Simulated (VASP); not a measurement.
Input of a VASP 6.6.1 run:

INCAR

```
PREC     = Accurate       # precision mode
ENCUT    = 520            # plane-wave cutoff, eV
EDIFF    = 1E-7           # SCF threshold, eV
ISMEAR   = 0              # smearing method
SIGMA    = 0.1            # smearing width, eV
LREAL    = False          # projectors in reciprocal space
LASPH    = True           # aspherical terms in the spheres
NELM     = 150            # most SCF steps
ALGO     = Normal         # electronic algorithm
ISIF     = 2              # what is computed and relaxed
LWAVE    = False          # write WAVECAR
LCHARG   = False          # write CHGCAR
ISPIN    = 2              # spin polarisation
MAGMOM   = 0 0 0 0 0 0 0 0 0 0 0 0 2 # initial moments
LORBIT   = 11             # projections on sites
LDIPOL   = True         
IDIPOL   = 3            
DIPOL    = 0.5 0.5 0.304
GGA      = PE             # functional
NBANDS   = 37             # bands
```

KPOINTS

```
Automatic mesh
0
Gamma
  5 5 1
```

The input POSCAR:

```
Al12O
1.0
    5.7143028096      0.0000000000      0.0000000000
    0.0000000000      5.7143028096      0.0000000000
    0.0000000000      0.0000000000     21.1750228481
Al O
12 1
Direct
    0.2500000000      0.2500000000      0.1889018033
    0.2500000000      0.7500000000      0.1889018033
    0.7500000000      0.2500000000      0.1889018033
    0.7500000000      0.7500000000      0.1889018033
    0.0000000000      0.0000000000      0.2873686073
    0.0000000000      0.5000000000      0.2873686073
    0.5000000000      0.0000000000      0.2873686073
    0.5000000000      0.5000000000      0.2873686073
    0.2500000000      0.2500000000      0.3860691394
    0.2500000000      0.7500000000      0.3860691394
    0.7500000000      0.2500000000      0.3860691394
    0.7500000000      0.7500000000      0.3860691394
    0.2500000000      0.2500000000      0.5008269849
```

Potentials or basis: VASP PAW PBE potentials, release 64 (Al, O).

Launch:

```sh
$ cat potpaw_PBE.64/Al/POTCAR potpaw_PBE.64/O/POTCAR > POTCAR
$ mpirun -np 1 vasp_std > vasp.out
```

(1) What does it give for the largest force?

(2) Estimate the band gap on the k mesh.

(3) Predict the net moment.

Results:

(1) 3.714 eV/Å.

(2) zero (filled and empty bands overlap).

(3) 0.00 μB per cell.

Run time: the PBE single point behind this (13 atoms in its input) took 9.7 min of wall time on one MPI rank of Intel Xeon 6975P-C (Granite Rapids). The host was shared with other jobs, which can slow a run.
